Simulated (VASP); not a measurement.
Set up this calculation in VASP 6.6.1, as the native input.

```
Task                   : single point
Functional             : PBE
Potentials or basis    : VASP PAW PBE potentials, release 64 (Zr_sv, Pd, Se)
Cutoff                 : 500 eV
k mesh                 : 2 × 2 × 2
Occupations            : gaussian, width 0.15 eV
Spin                   : no spin polarisation
Dipole correction      : no
Further INCAR settings : ALGO = Normal; EDIFF = 1e-06; NBANDS = 45
```

The structure of Zr3PdSe4 lies in POSCAR:

```
Zr3PdSe4
1.0
    5.9794487988      0.0000000000      0.0000000000
    0.0000000000      5.9794487988      0.0000000000
    0.0000000000      0.0000000000      5.9794487988
Zr Pd Se
3 1 4
Direct
    0.0000000000      0.5000000000      0.5000000000
    0.5000000000      0.5000000000      0.0000000000
    0.5000000000      0.0000000000      0.5000000000
    0.0000000000      0.0000000000      0.0000000000
    0.7583793412      0.7583793412      0.2416206588
    0.7583793412      0.2416206588      0.7583793412
    0.2416206588      0.7583793412      0.7583793412
    0.2416206588      0.2416206588      0.2416206588
```

The cell was generated, and may not be a known phase.

One way to write it, as run:

INCAR

```
SYSTEM = Zr3PdSe4
PREC     = Accurate       ! precision mode
ENCUT    = 500            ! plane-wave cutoff, eV
EDIFF    = 1E-6           ! SCF threshold, eV
ISMEAR   = 0              ! smearing method
SIGMA    = 0.15           ! smearing width, eV
LREAL    = .FALSE.        ! projectors in reciprocal space
LASPH    = .TRUE.         ! aspherical terms in the spheres
NELM     = 120            ! most SCF steps
ALGO     = Normal         ! electronic algorithm
ISIF     = 2              ! what is computed and relaxed
LWAVE    = .FALSE.        ! write WAVECAR
LCHARG   = .TRUE.         ! write CHGCAR
GGA      = PE             ! functional
LELF     = .TRUE.         ! ELF
LVHAR    = .TRUE.       
NBANDS   = 45             ! bands
GGA_COMPAT= .FALSE.
```

KPOINTS

```
Automatic mesh
0
G
  2 2 2
  0 0 0
```

Potentials or basis: VASP PAW PBE potentials, release 64 (Zr_sv, Pd, Se).

Command:

```bash
$ cat potpaw_PBE.64/Zr_sv/POTCAR potpaw_PBE.64/Pd/POTCAR potpaw_PBE.64/Se/POTCAR > POTCAR
$ mpirun -np 1 vasp_std > vasp.out
```

It gave:

```json
{
 "Pressure": "0.2 GPa",
 "Largest force": "0.005 eV/Å",
 "Band gap on the k mesh": "zero (bands 35 and 36 overlap by 0.78 eV)"
}
```

Caveat: the k points lie up to 0.53 Å⁻¹ apart, too coarse for converged energies and pressures of a metal.

It took 2.1 min on 1 thread of Intel Xeon 8481C (shared host), peak memory 0.34 GiB.
